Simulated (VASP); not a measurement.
# ZnCd3O4 in VASP: further runs

The runs below take ZnCd3O4 through single point, with PBE.

All numbers are computed with VASP 6.6.1; they aren't measurements. Logs are shortened: lines on timing, memory, paths and dates and some standing lists are left out, and cuts for length are marked.

## (1) The cell of the first run

Symmetry: P-43m, No. 215, cubic system. The conventional cell has a = 4.999 Å, b = 4.999 Å, c = 4.999 Å, α = 90.00°, β = 90.00°, γ = 90.00°. Within 2.7 Å of Zn (site symmetry -43m) lie 4 O at 2.01 Å. Within 2.9 Å of Cd (site symmetry -42m) lie 4 O at 2.22 Å. Within 2.7 Å of O (site symmetry 3m) lie 1 Zn at 2.01 Å and 3 Cd at 2.22 Å.

## (2) Single point, PBE

The input, INCAR:

```
ALGO     = Normal         # electronic algorithm
EDIFF    = 1E-6           # SCF threshold, eV
ENCUT    = 520            # plane-wave cutoff, eV
GGA      = PE             # functional
ISIF     = 2              # what is computed and relaxed
ISMEAR   = 0              # smearing method
LASPH    = True           # aspherical terms in the spheres
LCHARG   = False          # write CHGCAR
LREAL    = False          # projectors in reciprocal space
LWAVE    = False          # write WAVECAR
NBANDS   = 46             # bands
NELM     = 80             # most SCF steps
PREC     = Accurate       # precision mode
SIGMA    = 0.1            # smearing width, eV
```

The input, KPOINTS:

```
k-points
0
Gamma
  8 8 8
```

The input, POSCAR:

```
ZnCd3O4
1.0
    4.9987277000      0.0000000000      0.0000000000
    0.0000000000      4.9987277000      0.0000000000
    0.0000000000      0.0000000000      4.9987277000
Zn Cd O
1 3 4
Direct
    0.0000000000      0.0000000000      0.0000000000
    0.0000000000      0.5000000000      0.5000000000
    0.5000000000      0.0000000000      0.5000000000
    0.5000000000      0.5000000000      0.0000000000
    0.7678240000      0.7678240000      0.2321760000
    0.7678240000      0.2321760000      0.7678240000
    0.2321760000      0.7678240000      0.7678240000
    0.2321760000      0.2321760000      0.2321760000
```

Potentials or basis: VASP PAW PBE potentials, release 64 (Zn, Cd, O).

Launch:

```
> cat potpaw_PBE.64/Zn/POTCAR potpaw_PBE.64/Cd/POTCAR potpaw_PBE.64/O/POTCAR > POTCAR
> mpirun -np 1 vasp_std > vasp.out
```

OUTCAR:

```text
EDIFF = 1E-6
   ENCUT = 520
   GGA = PE
   ISIF = 2
   ISMEAR = 0
   LASPH = True
   LREAL = False
   NELM = 80
   PREC = Accurate

 ion  position               nearest neighbor table
   1  0.000  0.000  0.000-   5 2.01   6 2.01   7 2.01   8 2.01
   2  0.000  0.500  0.500-   5 2.22   6 2.22   7 2.22   8 2.22   3 3.53   4 3.53   4 3.53   3 3.53
                             3 3.53   4 3.53   4 3.53   3 3.53
   3  0.500  0.000  0.500-   5 2.22   6 2.22   7 2.22   8 2.22   2 3.53   4 3.53   4 3.53   2 3.53
                             4 3.53   4 3.53   2 3.53   2 3.53
   4  0.500  0.500  0.000-   5 2.22   6 2.22   7 2.22   8 2.22   2 3.53   3 3.53   2 3.53   3 3.53
                             3 3.53   3 3.53   2 3.53   2 3.53
   5  0.768  0.768  0.232-   1 2.01   2 2.22   3 2.22   4 2.22
   6  0.768  0.232  0.768-   1 2.01   2 2.22   3 2.22   4 2.22
   7  0.232  0.768  0.768-   1 2.01   2 2.22   3 2.22   4 2.22
   8  0.232  0.232  0.232-   1 2.01   2 2.22   3 2.22   4 2.22

  LATTYP: Found a simple cubic cell.
 ALAT       =     4.9987277000

  Lattice vectors:

 A1 = (   4.9987277000,   0.0000000000,   0.0000000000)
 A2 = (   0.0000000000,   4.9987277000,   0.0000000000)
 A3 = (   0.0000000000,   0.0000000000,   4.9987277000)

Analysis of symmetry for initial positions (statically):
=====================================================================
 Subroutine PRICEL returns:
 Original cell was already a primitive cell.

 Routine SETGRP: Setting up the symmetry group for a
 simple cubic supercell.

 Subroutine GETGRP returns: Found 24 space group operations
 (whereof 24 operations were pure point group operations)
 out of a pool of 48 trial point group operations.

The static configuration has the point symmetry T_d .

Analysis of symmetry for dynamics (positions and initial velocities):
=====================================================================
 Subroutine PRICEL returns:
 Original cell was already a primitive cell.

 Routine SETGRP: Setting up the symmetry group for a
 simple cubic supercell.

 Subroutine GETGRP returns: Found 24 space group operations
 (whereof 24 operations were pure point group operations)
 out of a pool of 48 trial point group operations.

The dynamic configuration has the point symmetry T_d .

[... 112 lines left out ...]
   EDIFFG = 0.1E-04   stopping-criterion for IOM
   NSW    =      0    number of steps for IOM
   IBRION =     -1    ionic relax: 0-MD 1-quasi-New 2-CG
   NFREE  =      0    steps in history (QN), initial steepest desc. (CG)
   ISIF   =      2    stress and relaxation
   ISYM   =      2    0-nonsym 1-usesym 2-fastsym
   POTIM  = 0.5000    time-step for ionic-motion
   TEBEG  =    0.0;   TEEND  =   0.0 temperature during run
   PSTRESS=    0.0 pullay stress
   NELECT =      72.0000    total number of electrons
   NUPDOWN=      -1.0000    fix difference up-down
   EMIN   =  10.00;   EMAX   =-10.00  energy-range for DOS
   EFERMI =   0.00;   METHOD = LEGACY
   ISMEAR =     0;   SIGMA  =   0.10  broadening in eV -4-tet -1-fermi 0-gaus
   EFERMI_NEDOS =   21; number of points for ismear=-14 and -15
   IALGO  =     38    algorithm
   IMIX   =      4    mixing-type and parameters
     AMIX     =   0.40;   BMIX     =  1.00
     AMIX_MAG =   1.60;   BMIX_MAG =  1.00
  volume/ion in A,a.u.               =      15.61       105.36
  Fermi-wavevector in a.u.,A,eV,Ry     =   1.362468  2.574690 25.256739  1.856318
  Thomas-Fermi vector in A             =   2.488955
   LORBIT       =      0    0 simple, 1 ext, 2 COOP (PROOUT), +10 PAW based schemes
   GGA     = PE    functional components
   LHFCALC =     F    Hartree Fock is set to
   AEXX    =    0.0000 exact exchange contribution
   IVDW    =     0    specifies the selected vdW correction
   LEPSILON=     F    determine dielectric tensor
   LRPA    =     F    only Hartree local field effects (RPA)
 non-spin polarized calculation
 Gauss-broadening in eV      SIGMA  =   0.10
  energy-cutoff  :      520.00
  volume of cell :      124.90
 maximum number of plane-waves:      3407
 NGX is ok and might be reduce to    40
   NGX = 19   NGY = 19   NGZ = 19

 number of electron      72.0000072 magnetization

 Free energy of the ion-electron system (eV)
  ---------------------------------------------------
  ext. energy  EPLUGINS =         0.00000000
  ---------------------------------------------------
  free energy    TOTEN  =       -31.89758919 eV

  energy without entropy =      -31.89695592  energy(sigma->0) =      -31.89727255

 E-fermi :   0.4296     XC(G=0): -10.1946

 val. band max:        0.3309763017   @ k =   0.0000   0.0000   0.0000
 cond. band min:       0.8950311847   @ k =   0.1250   0.0000   0.0000
 fundamental gap:      0.5640548830
 Fermi energy:         0.4295770154

 k-point     1 :       0.0000    0.0000    0.0000
  band No.  band energies     occupation
      1     -16.5966      2.00000
      2     -16.1335      2.00000
      3     -16.1335      2.00000
      4     -16.1335      2.00000
      5      -6.6529      2.00000
      6      -6.5622      2.00000
[... 1165 lines left out ...]
     45       9.6552      0.00000
     46      10.0080      0.00000

 [... further k-points ...]

------------------------ aborting loop because EDIFF is reached ----------------------------------------

  FORCE on cell =-STRESS in cart. coord.  units (eV):
  Direction    XX          YY          ZZ          XY          YZ          ZX
  --------------------------------------------------------------------------------------
  -------------------------------------------------------------------------------------
  Total        0.8518317      0.8518317      0.8518317     -0.0000000     -0.0000000     -0.0000000
  in kB       10.9266225     10.9266225     10.9266225     -0.0000000     -0.0000000     -0.0000000
  external PRESSURE =      10.9266225 kB  Pullay stress =       0.0000000 kB

 VOLUME and BASIS-vectors are now :
 -----------------------------------------------------------------------------
  energy-cutoff  :      520.00
  volume of cell :      124.90
      direct lattice vectors                 reciprocal lattice vectors
     4.998727700  0.000000000  0.000000000     0.200050905  0.000000000  0.000000000
     0.000000000  4.998727700  0.000000000     0.000000000  0.200050905  0.000000000
     0.000000000  0.000000000  4.998727700     0.000000000  0.000000000  0.200050905

 POSITION                                       TOTAL-FORCE (eV/Angst)
 -----------------------------------------------------------------------------------
      0.00000      0.00000      0.00000         0.000000     -0.000000      0.000000
      0.00000      2.49936      2.49936         0.000000     -0.000000     -0.000000
      2.49936      0.00000      2.49936         0.000000     -0.000000     -0.000000
      2.49936      2.49936      0.00000         0.000000     -0.000000     -0.000000
      3.83814      3.83814      1.16058         0.017641      0.017641     -0.017641
      3.83814      1.16058      3.83814         0.017641     -0.017641      0.017641
      1.16058      3.83814      3.83814        -0.017641      0.017641      0.017641
      1.16058      1.16058      1.16058        -0.017641     -0.017641     -0.017641
 -----------------------------------------------------------------------------------
    total drift:                                0.000000      0.000000      0.000000

  FREE ENERGIE OF THE ION-ELECTRON SYSTEM (eV)
  ---------------------------------------------------
  free  energy   TOTEN  =       -31.8975891884 eV

  energy  without entropy=      -31.8969559174  energy(sigma->0) =      -31.89727255
```

Wall time 1.9 min (1 thread of Intel Xeon 6975P-C (Granite Rapids), shared host); peak memory 0.33 GiB.

What came out:

| Property | Result |
| --- | --- |
| Free energy | -31.8976 eV |
| Pressure | 1.1 GPa |
| Largest force | 0.031 eV/Å |
| Band gap on the k mesh | zero (filled and empty bands touch) |

Forces in eV/Å, atoms in the order of the input:
```
Zn   0.000  0.000  0.000
Cd   0.000  0.000  0.000
Cd   0.000  0.000  0.000
Cd   0.000  0.000  0.000
O    0.018  0.018 -0.018
O    0.018 -0.018  0.018
O   -0.018  0.018  0.018
O   -0.018 -0.018 -0.018
```

Levels at points of the mesh, in eV from the Fermi level:
```
           k point  band 32  band 33  band 34  band 35  band 36  band 37  band 38  band 39  band 40  band 41
(0.00, 0.00, 0.00)    -1.81    -1.81    -0.25    -0.10    -0.10    -0.10     4.86     4.86     4.86     6.99
(0.50, 0.00, 0.00)    -1.78    -1.01    -1.01    -0.75    -0.75     2.59     2.80     6.50     6.50     6.92
(0.50, 0.50, 0.00)    -1.37    -0.85    -0.78    -0.78    -0.48     3.76     4.36     4.36     5.28     7.59
(0.50, 0.50, 0.50)    -0.79    -0.79    -0.79    -0.52    -0.52     3.91     4.22     4.22     4.22     6.71
```

(Part 1 of 2 ends here.)
